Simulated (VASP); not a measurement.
Write the native input for VASP 6.6.1 that does the following.

```
Task                   : single point
Functional             : PBE
Potentials or basis    : VASP PAW PBE potentials, release 64 (Ga_d, Bi_d, N)
Cutoff                 : 600 eV
k mesh                 : 3 × 3 × 2
Occupations            : gaussian, width 0.15 eV
Spin                   : no spin polarisation
Dipole correction      : no
Further INCAR settings : ALGO = Normal; EDIFF = 1e-06; NBANDS = 52
```

The structure of Ga3Bi2N3 lies in POSCAR:

```
Ga3Bi2N3
1.0
    4.3030365172      0.0000000000      0.0000000000
    0.0000000000      4.3030365172      0.0000000000
    0.0000000000      0.0000000000      7.7192138650
Ga Bi N
3 2 3
Direct
    0.0000000000      0.0000000000      0.4878195756
    0.5000000000      0.0000000000      0.2500794361
    0.0000000000      0.5000000000      0.2500794361
    0.5000000000      0.0000000000      0.7990325972
    0.0000000000      0.5000000000      0.7990325972
    0.5000000000      0.5000000000      0.1690794157
    0.5000000000      0.0000000000      0.5084147261
    0.0000000000      0.5000000000      0.5084147261
```

The cell was generated, and may not be a known phase.

One way to write it, as run:

INCAR

```
ALGO = Normal
EDIFF = 1E-6
ENCUT = 600
GGA = PE
GGA_COMPAT = F
ISIF = 2
ISMEAR = 0
LASPH = T
LCHARG = F
LREAL = F
LWAVE = F
NBANDS = 52
NELM = 120
PREC = Accurate
SIGMA = 0.15
```

KPOINTS

```
k-points
0
Gamma
  3 3 2
```

Potentials or basis: VASP PAW PBE potentials, release 64 (Ga_d, Bi_d, N).

The run is started by

```console
$ cat potpaw_PBE.64/Ga_d/POTCAR potpaw_PBE.64/Bi_d/POTCAR potpaw_PBE.64/N/POTCAR > POTCAR
$ mpirun -np 1 vasp_std > vasp.out
```

Results of the run:

- Pressure: 0.0 GPa
- Largest force: 0.037 eV/Å
- Band gap on the k mesh: zero (bands 42 and 43 overlap by 0.43 eV)

Caveat: the k points lie up to 0.49 Å⁻¹ apart; spin-orbit coupling is left out, which moves the levels of the heavy elements.

Wall time 120 s on 1 thread of Intel(R) Xeon(R) Processor (Emerald Rapids) (shared host), peak memory 0.29 GiB.
